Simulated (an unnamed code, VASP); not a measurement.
# BaZrO3: VASP beside the unnamed code

```
CELL_PARAMETERS angstrom
4.18072 0.00000 0.00000
0.00000 4.18072 0.00000
0.00000 0.00000 4.18072
ATOMIC_POSITIONS crystal
Ba 0.00000 0.00000 0.00000
Zr 0.50000 0.50000 0.50000
O 0.50000 0.00000 0.50000
O 0.50000 0.50000 0.00000
O 0.00000 0.50000 0.50000
```

Alike in both runs: task single point; functional PBEsol; k mesh 6 × 6 × 6; occupations gaussian, width 0.02 eV; no spin polarisation.

```csv
,VASP,unnamed code
version,VASP 6.6.1,unnamed code
potentials or method,"VASP PAW PBE potentials, release 64 (Ba_sv, Zr_sv, O_h)","scalar-relativistic, plane waves, PAW"
plane-wave cutoff (eV),1340,600
valence electrons in the cell,40,40
```

|  | VASP | unnamed code | unnamed code less VASP |
| --- | --- | --- | --- |
| gap on the k mesh at the Fermi level (eV) | 3.13 | 3.18 | +0.054 |
| least direct gap on the mesh (eV) | 3.34 | 3.36 | +0.024 |
| pressure (GPa) | 1.0 | 0.0 | -1.05 |

VASP's potentials were made for PBE, not for PBEsol, and the unnamed code warns of the same on its side.

Spin-orbit coupling is off throughout.

Cost of the runs:

|  | VASP | unnamed code |
| --- | --- | --- |
| wall time | not given | 1.1 s |
| run on | 1 core | 4 threads |
| processor | AMD EPYC 7R13 (Zen 3) | Intel Xeon Platinum 8488C (Sapphire Rapids) |
| launch command | `mpirun -np 1 vasp_std > vasp.out` | `dft run input.yaml --threads 4 --pin off --max-ram 10240MiB --backend cpu --events-out ev --progress --plain --runs-dir out` |

Each time is that of a single run on a shared host, so it is rough. A run may also have computed things that aren't shown. The unnamed code was a development build.
